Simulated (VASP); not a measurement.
# TaO2 in VASP: single point with PBE+D3(BJ)

Aim: the single point of TaO2 with PBE+D3(BJ).

Everything below comes from runs of VASP 6.6.1. Logs are shortened: lines on timing, memory, paths and dates and some standing lists are left out, and cuts for length are marked.

**1. The cell of the first run**

The cell holds a slab with vacuum, 3 atoms: a = 3.025 Å, b = 3.025 Å, c = 32.000 Å, α = 90.00°, β = 90.00°, γ = 120.00°.

**2. Single point, PBE+D3(BJ)**

File INCAR:

```
ALGO = Normal ; DIPOL = 0.5 0.5 0.500
EDIFF = 1E-6 ; ENCUT = 520
GGA = PE ; GGA_COMPAT = False
IDIPOL = 3 ; ISIF = 2
ISMEAR = 0 ; IVDW = 12
LASPH = True ; LCHARG = False
LDIPOL = True ; LREAL = False
LWAVE = False ; NBANDS = 20
NELM = 120 ; NELMDL = -8
PREC = Accurate ; SIGMA = 0.1
```

File KPOINTS:

```
k-points
0
Gamma
  18 18 1
```

File POSCAR:

```
TaO2
1.0
    3.0250000000      0.0000000000      0.0000000000
   -1.5125000000      2.6197268464      0.0000000000
    0.0000000000      0.0000000000     32.0000000000
Ta O
1 2
Direct
    0.0000000000      0.0000000000      0.5000000000
    0.3333333333      0.6666666667      0.5360000000
    0.3333333333      0.6666666667      0.4640000000
```

Potentials or basis: VASP PAW PBE potentials, release 64 (Ta_sv_GW, O).

Started as:

```bash
cat potpaw_PBE.64/Ta_sv_GW/POTCAR potpaw_PBE.64/O/POTCAR > POTCAR
mpirun -np 1 vasp_std > vasp.out
```

OUTCAR:

```text
EDIFF = 1E-6
   ENCUT = 520
   GGA = PE
   ISIF = 2
   ISMEAR = 0
   IVDW = 12
   LASPH = True
   LREAL = False
   NELM = 120
   NELMDL = -8
   PREC = Accurate
 IVDW          = 12

 ion  position               nearest neighbor table
   1  0.000  0.000  0.500-   2 2.09   3 2.09   2 2.09   3 2.09   2 2.09   3 2.09
   2  0.333  0.667  0.536-   1 2.09   1 2.09   1 2.09
   3  0.333  0.667  0.464-   1 2.09   1 2.09   1 2.09

  LATTYP: Found a hexagonal cell.
 ALAT       =     3.0250000000
 C/A-ratio  =    10.5785123967

  Lattice vectors:

 A1 = (   3.0250000000,   0.0000000000,   0.0000000000)
 A2 = (  -1.5125000000,   2.6197268464,   0.0000000000)
 A3 = (   0.0000000000,   0.0000000000,  32.0000000000)

Analysis of symmetry for initial positions (statically):
=====================================================================
 Subroutine PRICEL returns:
 Original cell was already a primitive cell.

 Routine SETGRP: Setting up the symmetry group for a
 hexagonal supercell.

 Subroutine GETGRP returns: Found 12 space group operations
 (whereof 12 operations were pure point group operations)
 out of a pool of 24 trial point group operations.

The static configuration has the point symmetry D_3h.

Analysis of symmetry for dynamics (positions and initial velocities):
=====================================================================
 Subroutine PRICEL returns:
 Original cell was already a primitive cell.

 Routine SETGRP: Setting up the symmetry group for a
 hexagonal supercell.

 Subroutine GETGRP returns: Found 12 space group operations
 (whereof 12 operations were pure point group operations)
 out of a pool of 24 trial point group operations.

The dynamic configuration has the point symmetry D_3h.

 Subroutine INISYM returns: Found 12 space group operations
 (whereof 12 operations are pure point group operations),
 and found     1 'primitive' translations

----------------------------------------------------------------------------------------

                                     Primitive cell

  volume of cell :     253.5896

  direct lattice vectors                    reciprocal lattice vectors
     3.025000000  0.000000000  0.000000000     0.330578512  0.190859593  0.000000000
    -1.512500000  2.619726846  0.000000000     0.000000000  0.381719186  0.000000000
     0.000000000  0.000000000 32.000000000     0.000000000  0.000000000  0.031250000

  length of vectors
     3.025000000  3.025000000 32.000000000     0.381719186  0.381719186  0.031250000

  position of ions in fractional coordinates (direct lattice)
     0.000000000  0.000000000  0.500000000
     0.333333333  0.666666667  0.536000000
     0.333333333  0.666666667  0.464000000

  ion indices of the primitive-cell ions
   primitive index   ion index
                 1           1
                 2           2
                 3           3

----------------------------------------------------------------------------------------

 KPOINTS: k-points

Automatic generation of k-mesh.
 Grid dimensions read from file:
 generate k-points for:   18   18    1

 Generating k-lattice:

  Cartesian coordinates                     Fractional coordinates (reciprocal lattice)
     0.018365473  0.010603311  0.000000000     0.055555556  0.000000000  0.000000000
     0.000000000  0.021206621  0.000000000     0.000000000  0.055555556  0.000000000
     0.000000000  0.000000000  0.031250000     0.000000000  0.000000000  1.000000000

  Length of vectors
     0.021206621  0.021206621  0.031250000

  Shift w.r.t. Gamma in fractional coordinates (k-lattice)
     0.000000000  0.000000000  0.000000000

 Subroutine IBZKPT returns following result:
 ===========================================

 Found     37 irreducible k-points:

 Following reciprocal coordinates:
            Coordinates               Weight
  0.000000  0.000000  0.000000      1.000000
  0.055556  0.000000  0.000000      6.000000
  0.111111  0.000000  0.000000      6.000000
  0.166667 -0.000000  0.000000      6.000000
  0.222222 -0.000000  0.000000      6.000000
  0.277778  0.000000  0.000000      6.000000
[... 16 lines left out ...]
  0.333333  0.111111  0.000000     12.000000
  0.388889  0.111111  0.000000     12.000000
 [... further k-points ...]
   k-points           NKPTS =     37   k-points in BZ     NKDIM =     37   number of bands    NBANDS=     20
   number of dos      NEDOS =    301   number of ions     NIONS =      3
   total plane-waves  NPLWV = 138240
   dimension x,y,z NGX =    24 NGY =   24 NGZ =  240
   dimension x,y,z NGXF=    48 NGYF=   48 NGZF=  480
   ions per type =               1   2
   NGX,Y,Z   is equivalent  to a cutoff of  13.19, 13.19, 12.47 a.u.
   NGXF,Y,Z  is equivalent  to a cutoff of  26.38, 26.38, 24.94 a.u.
 SYSTEM =  unknown system
   PREC   = accura    normal or accurate (medium, high low for compatibility)
   ISTART =      0    job   : 0-new  1-cont  2-samecut
   ICHARG =      2    charge: 1-file 2-atom 10-const
   ISPIN  =      1    spin polarized calculation?
   LNONCOLLINEAR =      F non collinear calculations
   LSORBIT =      F    spin-orbit coupling
   LASPH  =      T    aspherical Exc in radial PAW
   ENCUT  =  520.0 eV  38.22 Ry    6.18 a.u.   5.62  5.62 59.50*2*pi/ulx,y,z
   NELM   =    120;   NELMIN=  2; NELMDL= -8     # of ELM steps
   EDIFF  = 0.1E-05   stopping-criterion for ELM
   LREAL  =      F    real-space projection
   EDIFFG = 0.1E-04   stopping-criterion for IOM
   NSW    =      0    number of steps for IOM
   IBRION =     -1    ionic relax: 0-MD 1-quasi-New 2-CG
   NFREE  =      0    steps in history (QN), initial steepest desc. (CG)
   ISIF   =      2    stress and relaxation
   ISYM   =      2    0-nonsym 1-usesym 2-fastsym
   POTIM  = 0.5000    time-step for ionic-motion
   TEBEG  =    0.0;   TEEND  =   0.0 temperature during run
   PSTRESS=    0.0 pullay stress
   NELECT =      25.0000    total number of electrons
   NUPDOWN=      -1.0000    fix difference up-down
   EMIN   =  10.00;   EMAX   =-10.00  energy-range for DOS
   EFERMI =   0.00;   METHOD = LEGACY
   ISMEAR =     0;   SIGMA  =   0.10  broadening in eV -4-tet -1-fermi 0-gaus
   EFERMI_NEDOS =   21; number of points for ismear=-14 and -15
   IALGO  =     38    algorithm
   IMIX   =      4    mixing-type and parameters
     AMIX     =   0.40;   BMIX     =  1.00
     AMIX_MAG =   1.60;   BMIX_MAG =  1.00
  volume/ion in A,a.u.               =      84.53       570.44
  Fermi-wavevector in a.u.,A,eV,Ry     =   0.756271  1.429146  7.781805  0.571947
  Thomas-Fermi vector in A             =   1.854354
   LORBIT       =      0    0 simple, 1 ext, 2 COOP (PROOUT), +10 PAW based schemes
   GGA     = PE    functional components
   LHFCALC =     F    Hartree Fock is set to
   AEXX    =    0.0000 exact exchange contribution
   IVDW    =    12    specifies the selected vdW correction
   LEPSILON=     F    determine dielectric tensor
   LRPA    =     F    only Hartree local field effects (RPA)
 non-spin polarized calculation
 Gauss-broadening in eV      SIGMA  =   0.10
  energy-cutoff  :      520.00
  volume of cell :      253.59
 maximum number of plane-waves:      6891
 NGX is ok and might be reduce to    24
   NGX = 11   NGY = 11   NGZ =119

 dipolmoment           0.000000      0.000000      0.000000 electrons x Angstroem

 number of electron      25.0000008 magnetization

 dipolmoment           0.000000      0.000000     -0.000000 electrons x Angstroem

 Free energy of the ion-electron system (eV)
  ---------------------------------------------------
  ext. energy  EPLUGINS =         0.00000000
  ---------------------------------------------------
  free energy    TOTEN  =       -31.13373759 eV

  energy without entropy =      -31.12037335  energy(sigma->0) =      -31.12705547

 E-fermi :  -4.7719     XC(G=0):  -1.9737

 val. band max:       -4.8181299041   @ k =   0.3333   0.0556   0.0000
 cond. band min:      -4.7593719930   @ k =   0.4444   0.1111   0.0000
 fundamental gap:      0.0587579111
 Fermi energy:        -4.7718905903

 k-point     1 :       0.0000    0.0000    0.0000
  band No.  band energies     occupation
      1     -73.5272      2.00000
      2     -40.1443      2.00000
      3     -39.6183      2.00000
      4     -39.6183      2.00000
      5     -24.6871      2.00000
      6     -22.5549      2.00000
[... 12 lines left out ...]
     19       1.3781      0.00000
     20       1.6097      0.00000

 k-point     2 :       0.0556    0.0000    0.0000
  band No.  band energies     occupation
      1     -73.5255      2.00000
      2     -40.1385      2.00000
      3     -39.6468      2.00000
      4     -39.6240      2.00000
      5     -24.6462      2.00000
      6     -22.5703      2.00000
[... 12 lines left out ...]
     19       1.4760      0.00000
     20       1.6883      0.00000

 k-point     3 :       0.1111    0.0000    0.0000
  band No.  band energies     occupation
      1     -73.5209      2.00000
      2     -40.1218      2.00000
      3     -39.7277      2.00000
      4     -39.6401      2.00000
      5     -24.5298      2.00000
      6     -22.6146      2.00000
[... 12 lines left out ...]
     19       1.7264      0.00000
     20       1.9190      0.00000

 k-point     4 :       0.1667   -0.0000    0.0000
  band No.  band energies     occupation
      1     -73.5137      2.00000
      2     -40.0961      2.00000
      3     -39.8496      2.00000
      4     -39.6647      2.00000
      5     -24.3559      2.00000
      6     -22.6824      2.00000
[... 429 lines left out ...]
 k-point    23 :       0.3333    0.1111    0.0000
  band No.  band energies     occupation
      1     -73.4777      2.00000
      2     -40.3775      2.00000
      3     -39.9646      2.00000
      4     -39.8383      2.00000
      5     -23.5518      2.00000
      6     -23.0172      2.00000
[... 12 lines left out ...]
     19       4.7093      0.00000
     20       5.3379      0.00000

 k-point    24 :       0.3889    0.1111    0.0000
  band No.  band energies     occupation
      1     -73.4733      2.00000
      2     -40.4390      2.00000
      3     -39.9483      2.00000
      4     -39.8588      2.00000
      5     -23.4626      2.00000
      6     -23.0576      2.00000
[... 12 lines left out ...]
     19       5.4879      0.00000
     20       6.2750      0.00000

 [... further k-points ...]

------------------------ aborting loop because EDIFF is reached ----------------------------------------

 vacuum level on the upper side and lower side of the slab       (xc-potential included)        -0.014        -0.014

 Edisp (eV)   -0.40815

 E8    (eV) :    -0.1845

  FORCE on cell =-STRESS in cart. coord.  units (eV):
  Direction    XX          YY          ZZ          XY          YZ          ZX
  --------------------------------------------------------------------------------------
  -------------------------------------------------------------------------------------
  Total      -2.36294    -2.36294     1.11279     0.00000     0.00000     0.00000
  in kB     -14.92905   -14.92905     7.03059     0.00000     0.00000     0.00000
  external pressure =       -7.61 kB  Pullay stress =        0.00 kB

 VOLUME and BASIS-vectors are now :
 -----------------------------------------------------------------------------
  energy-cutoff  :      520.00
  volume of cell :      253.59
      direct lattice vectors                 reciprocal lattice vectors
     3.025000000  0.000000000  0.000000000     0.330578512  0.190859593  0.000000000
    -1.512500000  2.619726846  0.000000000     0.000000000  0.381719186  0.000000000
     0.000000000  0.000000000 32.000000000     0.000000000  0.000000000  0.031250000

 POSITION                                       TOTAL-FORCE (eV/Angst)
 -----------------------------------------------------------------------------------
      0.00000      0.00000     16.00000        -0.000000      0.000000     -0.000000
     -0.00000      1.74648     17.15200        -0.000000     -0.000000      0.539709
     -0.00000      1.74648     14.84800         0.000000      0.000000     -0.539709
 -----------------------------------------------------------------------------------
    total drift:                                0.000000     -0.000000     -0.000000

  FREE ENERGIE OF THE ION-ELECTRON SYSTEM (eV)
  ---------------------------------------------------
  free  energy   TOTEN  =       -31.5418860439 eV

  energy  without entropy=      -31.5285218013  energy(sigma->0) =      -31.53520392

 vacuum level on the upper side and lower side of the slab         1.859         1.859
```

It took 5.7 min on 1 thread of Intel Xeon Platinum 8259CL at 2.50GHz (Skylake/Cascade Lake), shared host; peak memory 0.49 GiB.

What came out:

```yaml
Free_energy: -31.5419 eV
Largest_force: 0.540 eV/Å
Band_gap_on_the_k_mesh: zero (an odd number of electrons rules out a gap without spin polarisation)
Dispersion_energy_per_atom: -0.136 eV
```

Forces in eV/Å, atoms in the order of the input:
```
Ta   0.000  0.000  0.000
O    0.000  0.000  0.540
O    0.000  0.000 -0.540
```

Caveat: spin-orbit coupling is left out, which moves the levels of the heavy elements; an odd number of electrons without spin polarisation forces a metal; a magnetic or distorted state may lie lower.

The gap in the log of VASP goes by the Fermi energy; the results here count the filled bands.